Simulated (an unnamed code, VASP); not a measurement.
# TiI2 in VASP and in the unnamed code

```xyz
3
Lattice="3.5220 0.0000 0.0000 0.0000 3.5220 0.0000 0.0000 0.0000 30.3191" Properties=species:S:1:pos:R:3 pbc="T T T"
Ti    0.0000    0.0000    9.0000
I     1.7610    1.7610    7.2763
I     1.7610    1.7610   10.7237
```

Alike in both runs: functional PBE; k mesh 6 × 6 × 1; occupations gaussian, width 0.1 eV; collinear spin.

The unnamed code relaxed the structure, and its values are those at the end. VASP's run is a single point on that final structure, the one shown.

|  | VASP | unnamed code |
| --- | --- | --- |
| version | VASP 6.6.1 | unnamed code |
| potentials or method | VASP PAW PBE potentials, release 64 (Ti_sv, I) | scalar-relativistic, plane waves, PAW |
| plane-wave cutoff (eV) | 520 | 420 |
| valence electrons in the cell | 26 | 46 |

VASP gave:

```
gap on the k mesh at the Fermi level (eV)                     : none
rms of the force components (eV/Å)                            : 0.017
net moment per atom (μB)                                      : 0.16
size of the moment on the site where the two differ most (μB) : 0.40
```

**Question.** Estimate the unnamed code's values.

**Answer.** gap on the k mesh at the Fermi level (eV): none; rms of the force components (eV/Å): 0.015; net moment per atom (μB): 0.16; size of the moment on the site where the two differ most (μB): 0.43.

Site moments also hang on the region over which each program counts them. A gap of «none» marks a metal or a gap that the smearing closes. VASP's potentials hold 26 valence electrons a cell and the unnamed code's 46, so a difference there can come from the potentials and not from the codes. The unnamed code's warnings: slab cell height set.

Spin-orbit coupling is off throughout.

Run times:

|  | VASP | unnamed code |
| --- | --- | --- |
| wall time | not given | 92 s |
| run on | 1 core | 1 thread |
| processor | Intel Xeon 6975P-C (Granite Rapids) | Arm Neoverse V2 |
| launch command | `mpirun -np 1 vasp_std > vasp.out` | `dft run input.yaml --threads 1 --pin off --max-ram 2048MiB --backend cpu --events-out ev --progress --plain --runs-dir out` |

Each run was timed once on a shared host, so it is rough. The unnamed code's time covers its whole relaxation, of 5 steps. The unnamed code was a development build. These times show the scale of the cost.
